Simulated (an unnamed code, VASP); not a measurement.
**Two plane-wave programs on WS2**

```xyz
3
Lattice="3.1280 0.0000 0.0000 -1.5640 2.7089 0.0000 0.0000 0.0000 24.4600" Properties=species:S:1:pos:R:3 pbc="T T T"
S     0.0000    1.8059   13.6444
S     0.0000    1.8059   16.7868
W     1.5640    0.9030   15.2159
```

Alike in both runs: task single point; functional PBEsol; dispersion D4; k mesh 12 × 12 × 1; occupations gaussian, width 0.04 eV; no spin polarisation.

|  | VASP | unnamed code |
| --- | --- | --- |
| version | VASP 6.6.1 | unnamed code |
| potentials or method | VASP PAW PBE potentials, release 64 (S, W_sv), cutoff 400 eV | scalar-relativistic, plane waves, PAW |
| valence electrons in the cell | 26 | 26 |

```csv
,VASP,unnamed code,unnamed code less VASP
gap on the k mesh at the Fermi level (eV),2.00,2.00,0.000
least direct gap on the mesh (eV),2.02,2.02,-0.004
rms of the force components (eV/Å),0.011,0.004,-0.0071
```

VASP's potentials were made for PBE, not for PBEsol, and the unnamed code warns of the same on its side.

Spin-orbit coupling is off throughout.

Cost of the runs:

|  | VASP | unnamed code |
| --- | --- | --- |
| wall time | not given | 8.4 s |
| run on | 1 core | 2 threads |
| processor | Intel Xeon Platinum 8488C (Sapphire Rapids) | Intel Xeon Platinum 8259CL (Skylake/Cascade Lake) |
| launch command | `mpirun -np 1 vasp_std > vasp.out` | `dft run input.yaml --threads 2 --pin off --max-ram 5120MiB --backend cpu --events-out ev --progress --plain --runs-dir out` |

Each time is that of a single run on a shared host, so it is rough. A time includes anything else that the run computed. The unnamed code was a development build.
